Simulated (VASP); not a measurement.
Au: relaxation of cell and atoms with PBE

Au:

```
Au
1.0
     1.61500    1.61500    1.61500
    -1.61500    1.61500    1.61500
    -1.61500   -1.61500    1.61500
Au
1
Direct
  0.00000 0.00000 0.00000
```

This isn't the form of Au at room conditions, which is fcc.

```yaml
Program: VASP 6.6.1
Task: relaxation of cell and atoms
Functional: PBE
Potentials_or_basis: VASP PAW PBE potentials, release 64 (Au)
Cutoff: 500 eV
k_mesh: 20 × 20 × 20
Occupations: gaussian, width 0.1 eV
Spin: no spin polarisation
Target_pressure: 30 GPa
Dipole_correction: no
Further_INCAR_settings: ALGO = Normal; EDIFF = 1e-07; IBRION = 2; EDIFFG = -0.01; NSW = 50; ISIF = 3
```

```json
{
 "Relaxed volume": "15.59 Å³/atom",
 "Relaxed cell": "a = 2.726 Å, b = 2.726 Å, c = 2.726 Å, α = 70.53°, β = 109.47°, γ = 70.53°",
 "Space group after relaxing (to 0.1 Å)": "Im-3m (No. 229)",
 "Energy change on relaxing (the run minimises the enthalpy)": "+154.4 meV/atom",
 "Ionic steps": "5",
 "Pressure after relaxing": "30.0 GPa",
 "Band gap on the k mesh": "zero (an odd number of electrons rules out a gap without spin polarisation)"
}
```

Step by step:
```csv
step,energy change (eV),largest force (eV/Å),pressure (GPa),volume (Å³)
1,0.0000,0.0000,10.92,16.85
2,1.6920,0.0000,148.85,12.42
3,0.1356,0.0000,28.08,15.70
4,0.1483,0.0000,29.38,15.63
5,0.1544,0.0000,30.02,15.59
```

Final structure:
```yaml
crystal:
  lattice:
    - [1.57388, 1.57388, 1.57388]
    - [-1.57388, 1.57388, 1.57388]
    - [-1.57388, -1.57388, 1.57388]
  atoms:
    - { symbol: Au, position: [0.00000, 0.00000, 0.00000] }
```

Levels at points of the mesh, in eV from the Fermi level:
```csv
k point,band 3,band 4,band 5,band 6,band 7,band 8,band 9
"(0.00, 0.00, 0.00)",-5.41,-5.41,-3.18,-3.18,16.48,16.48,16.48
"(0.50, 0.00, 0.00)",-3.34,-2.92,-1.34,-1.04,4.14,12.39,14.58
"(0.50, 0.50, 0.50)",-1.80,-1.80,-1.80,6.40,6.40,6.40,10.88
```

It used 110 s of CPU time on 1 thread of Intel Xeon 8481C (shared host).

Caveat: the cell is relaxed towards a set pressure, so the run minimises the enthalpy, not the energy; spin-orbit coupling is left out, which moves the levels of the heavy elements.
